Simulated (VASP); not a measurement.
# Ru2Pt (P6/mmm) in VASP: relaxation of cell and atoms with PBE

Aim: the relaxation of cell and atoms of Ru2Pt with PBE.

All numbers are computed with VASP 6.6.1; they aren't measurements. Logs are shortened: lines on timing, memory, paths and dates and some standing lists are left out, and cuts for length are marked.

## Step 1: The cell of the first run

The structure is hexagonal, space group P6/mmm (No. 191). The conventional cell has a = 4.334 Å, b = 4.334 Å, c = 3.153 Å, α = 90.00°, β = 90.00°, γ = 120.00°. Ru (site symmetry -6m2) has 5 Ru at 2.50 to 3.15 Å and 6 Pt at 2.96 Å within 3.3 Å. Within 3.9 Å of Pt (site symmetry 6/mmm) lie 12 Ru at 2.96 Å and 2 Pt at 3.15 Å.

The cell was generated, and may not be a known phase.

## Step 2: Relaxation of cell and atoms, PBE

Contents of INCAR:

```
ALGO = Normal ; EDIFF = 1E-7
EDIFFG = -0.08 ; ENCUT = 500
GGA = PE ; GGA_COMPAT = F
IBRION = 2 ; ISIF = 3
ISMEAR = 0 ; LASPH = T
LCHARG = F ; LREAL = F
LWAVE = F ; NELM = 120
NELMIN = 4 ; NSW = 36
PREC = Accurate ; SIGMA = 0.2
```

Contents of KPOINTS:

```
k-points
0
Gamma
  5 5 6
```

Contents of POSCAR:

```
Ru2Pt
1.0
    4.3339631700      0.0000000000      0.0000000000
   -2.1669815900      3.7533222100      0.0000000000
    0.0000000000      0.0000000000      3.1534627300
Ru Pt
2 1
Direct
    0.3333333300      0.6666666700      0.0000000000
    0.6666666700      0.3333333300      0.0000000000
    0.0000000000      0.0000000000      0.5000000000
```

Potentials or basis: VASP PAW PBE potentials, release 64 (Ru_pv, Pt).

Started as:

```console
$ cat potpaw_PBE.64/Ru_pv/POTCAR potpaw_PBE.64/Pt/POTCAR > POTCAR
$ mpirun -np 1 vasp_std > vasp.out
```

OUTCAR:

```text
EDIFF = 1E-7
   EDIFFG = -0.08
   ENCUT = 500
   GGA = PE
   IBRION = 2
   ISIF = 3
   ISMEAR = 0
   LASPH = T
   LREAL = F
   NELM = 120
   NELMIN = 4
   NSW = 36
   PREC = Accurate

 ion  position               nearest neighbor table
   1  0.333  0.667  0.000-   2 2.50   2 2.50   2 2.50   3 2.96   3 2.96   3 2.96   3 2.96   3 2.96
                             3 2.96
   2  0.667  0.333  0.000-   1 2.50   1 2.50   1 2.50   3 2.96   3 2.96   3 2.96   3 2.96   3 2.96
                             3 2.96
   3  0.000  0.000  0.500-   1 2.96   2 2.96   1 2.96   2 2.96   2 2.96   2 2.96   1 2.96   1 2.96
                             2 2.96   2 2.96   1 2.96   1 2.96

  LATTYP: Found a hexagonal cell.
 ALAT       =     4.3339631700
 C/A-ratio  =     0.7276164117

  Lattice vectors:

 A1 = (   4.3339631700,   0.0000000000,   0.0000000000)
 A2 = (  -2.1669815900,   3.7533222100,   0.0000000000)
 A3 = (   0.0000000000,   0.0000000000,   3.1534627300)

Analysis of symmetry for initial positions (statically):
=====================================================================
 Subroutine PRICEL returns:
 Original cell was already a primitive cell.

 Routine SETGRP: Setting up the symmetry group for a
 hexagonal supercell.

 Subroutine GETGRP returns: Found 24 space group operations
 (whereof 24 operations were pure point group operations)
 out of a pool of 24 trial point group operations.

The static configuration has the point symmetry D_6h.

Analysis of symmetry for dynamics (positions and initial velocities):
=====================================================================
 Subroutine PRICEL returns:
 Original cell was already a primitive cell.

 Routine SETGRP: Setting up the symmetry group for a
 hexagonal supercell.

 Subroutine GETGRP returns: Found 24 space group operations
 (whereof 24 operations were pure point group operations)
 out of a pool of 24 trial point group operations.

The dynamic configuration has the point symmetry D_6h.

 Subroutine INISYM returns: Found 24 space group operations
 (whereof 24 operations are pure point group operations),
 and found     1 'primitive' translations

----------------------------------------------------------------------------------------

                                     Primitive cell

  volume of cell :      51.2966

  direct lattice vectors                    reciprocal lattice vectors
     4.333963170  0.000000000  0.000000000     0.230735694  0.133215315  0.000000000
    -2.166981590  3.753322210  0.000000000     0.000000000  0.266430630  0.000000000
     0.000000000  0.000000000  3.153462730     0.000000000  0.000000000  0.317111723

[... 66 lines left out ...]
   dimension x,y,z NGXF=    64 NGYF=   64 NGZF=   48
   ions per type =               2   1
   NGX,Y,Z   is equivalent  to a cutoff of  12.27, 12.27, 12.65 a.u.
   NGXF,Y,Z  is equivalent  to a cutoff of  24.55, 24.55, 25.30 a.u.
 SYSTEM =  unknown system
   PREC   = accura    normal or accurate (medium, high low for compatibility)
   ISTART =      0    job   : 0-new  1-cont  2-samecut
   ICHARG =      2    charge: 1-file 2-atom 10-const
   ISPIN  =      1    spin polarized calculation?
   LNONCOLLINEAR =      F non collinear calculations
   LSORBIT =      F    spin-orbit coupling
   LASPH  =      T    aspherical Exc in radial PAW
   ENCUT  =  500.0 eV  36.75 Ry    6.06 a.u.   7.90  7.90  5.75*2*pi/ulx,y,z
   NELM   =    120;   NELMIN=  4; NELMDL= -5     # of ELM steps
   EDIFF  = 0.1E-06   stopping-criterion for ELM
   LREAL  =      F    real-space projection
   EDIFFG = -.8E-01   stopping-criterion for IOM
   NSW    =     36    number of steps for IOM
   IBRION =      2    ionic relax: 0-MD 1-quasi-New 2-CG
   NFREE  =      1    steps in history (QN), initial steepest desc. (CG)
   ISIF   =      3    stress and relaxation
   ISYM   =      2    0-nonsym 1-usesym 2-fastsym
   POTIM  = 0.5000    time-step for ionic-motion
   TEBEG  =    0.0;   TEEND  =   0.0 temperature during run
   PSTRESS=    0.0 pullay stress
   NELECT =      38.0000    total number of electrons
   NUPDOWN=      -1.0000    fix difference up-down
   EMIN   =  10.00;   EMAX   =-10.00  energy-range for DOS
   EFERMI =   0.00;   METHOD = LEGACY
   ISMEAR =     0;   SIGMA  =   0.20  broadening in eV -4-tet -1-fermi 0-gaus
   EFERMI_NEDOS =   21; number of points for ismear=-14 and -15
   IALGO  =     38    algorithm
   IMIX   =      4    mixing-type and parameters
     AMIX     =   0.40;   BMIX     =  1.00
     AMIX_MAG =   1.60;   BMIX_MAG =  1.00
  volume/ion in A,a.u.               =      17.10       115.39
  Fermi-wavevector in a.u.,A,eV,Ry     =   1.481289  2.799230 29.854133  2.194217
  Thomas-Fermi vector in A             =   2.595218
   LORBIT       =      0    0 simple, 1 ext, 2 COOP (PROOUT), +10 PAW based schemes
   GGA     = PE    functional components
   LHFCALC =     F    Hartree Fock is set to
   AEXX    =    0.0000 exact exchange contribution
   IVDW    =     0    specifies the selected vdW correction
   LEPSILON=     F    determine dielectric tensor
   LRPA    =     F    only Hartree local field effects (RPA)
 conjugate gradient relaxation of ions
 non-spin polarized calculation
 Gauss-broadening in eV      SIGMA  =   0.20
  energy-cutoff  :      500.00
  volume of cell :       51.30
 maximum number of plane-waves:      1322
 NGX is ok and might be reduce to    32

--------------------------------------- Ionic step        1  -------------------------------------------

 number of electron      37.9999996 magnetization

 Free energy of the ion-electron system (eV)
  ---------------------------------------------------
  ext. energy  EPLUGINS =         0.00000000
  ---------------------------------------------------
  free energy    TOTEN  =       -22.97364572 eV

  energy without entropy =      -22.85106521  energy(sigma->0) =      -22.91235546

 E-fermi :   9.2873     XC(G=0): -12.6808

 val. band max:        9.2826974957   @ k =   0.2000   0.2000   0.1667
 cond. band min:       9.2882476774   @ k =   0.2000   0.2000   0.3333
 fundamental gap:      0.0055501817
 Fermi energy:         9.2872936542

 k-point     1 :       0.0000    0.0000    0.0000
  band No.  band energies     occupation
      1     -34.0306      2.00000
      2     -34.0306      2.00000
      3     -33.5498      2.00000
      4     -33.3855      2.00000
      5     -33.3442      2.00000
      6     -33.3442      2.00000
[... 767 lines left out ...]
--------------------------------------- Ionic step        8  -------------------------------------------

 number of electron      38.0000004 magnetization

 Free energy of the ion-electron system (eV)
  ---------------------------------------------------
  ext. energy  EPLUGINS =         0.00000000
  ---------------------------------------------------
  free energy    TOTEN  =       -23.74440781 eV

  energy without entropy =      -23.63757767  energy(sigma->0) =      -23.69099274

 E-fermi :  11.6783     XC(G=0): -13.5923

 val. band max:       11.6036182163   @ k =   0.2000   0.0000   0.5000
 cond. band min:      11.7147973378   @ k =   0.4000   0.0000   0.5000
 fundamental gap:      0.1111791215
 Fermi energy:        11.6783089957

 k-point     1 :       0.0000    0.0000    0.0000
  band No.  band energies     occupation
      1     -31.7278      2.00000
      2     -31.7278      2.00000
      3     -31.0756      2.00000
      4     -31.0456      2.00000
      5     -31.0456      2.00000
      6     -30.9267      2.00000
[... 539 lines left out ...]
  FREE ENERGIE OF THE ION-ELECTRON SYSTEM (eV)
  ---------------------------------------------------
  free  energy   TOTEN  =       -23.7444078144 eV

  energy  without entropy=      -23.6375776678  energy(sigma->0) =      -23.69099274

 reached required accuracy - stopping structural energy minimisation
```

CONTCAR:

```text
Ru2Pt
   1.00000000000000
     4.3457395245141228    0.0000000000111461    0.0000000000000000
    -2.1728697672609947    3.7635208321610936    0.0000000000000000
     0.0000000000000000    0.0000000000000000    2.7069852338866900
  Ru              Pt
     2     1
Direct
     0.3333333300000021    0.6666666699999979    0.0000000000000000
     0.6666666699999979    0.3333333300000021    0.0000000000000000
     0.0000000000000000    0.0000000000000000    0.5000000000000000

  0.00000000E+00  0.00000000E+00  0.00000000E+00
  0.00000000E+00  0.00000000E+00  0.00000000E+00
  0.00000000E+00  0.00000000E+00  0.00000000E+00
```

Wall time 2 min (1 thread of Intel Xeon (Emerald Rapids), shared host); peak memory 0.19 GiB.

What came out:

| Quantity | Value |
| --- | --- |
| Free energy | -23.7444 eV |
| Relaxed volume | 14.76 Å³/atom |
| Relaxed cell | a = 4.346 Å, b = 4.346 Å, c = 2.707 Å, α = 90.00°, β = 90.00°, γ = 120.00° |
| Space group after relaxing (to 0.1 Å) | P6/mmm (No. 191) |
| Pressure after relaxing | -0.1 GPa |
| Band gap on the k mesh | zero (bands 19 and 20 overlap by 1.91 eV) |

Final structure:
```xyz
3
Lattice="4.3457 0.0000 0.0000 -2.1729 3.7635 0.0000 0.0000 0.0000 2.7070" Properties=species:S:1:pos:R:3 pbc="T T T"
Ru    0.0000    2.5090    0.0000
Ru    2.1729    1.2545    0.0000
Pt    0.0000    0.0000    1.3535
```

Caveat: spin-orbit coupling is left out, which moves the levels of the heavy elements.

The gap in the log of VASP goes by the Fermi energy; the results here count the filled bands.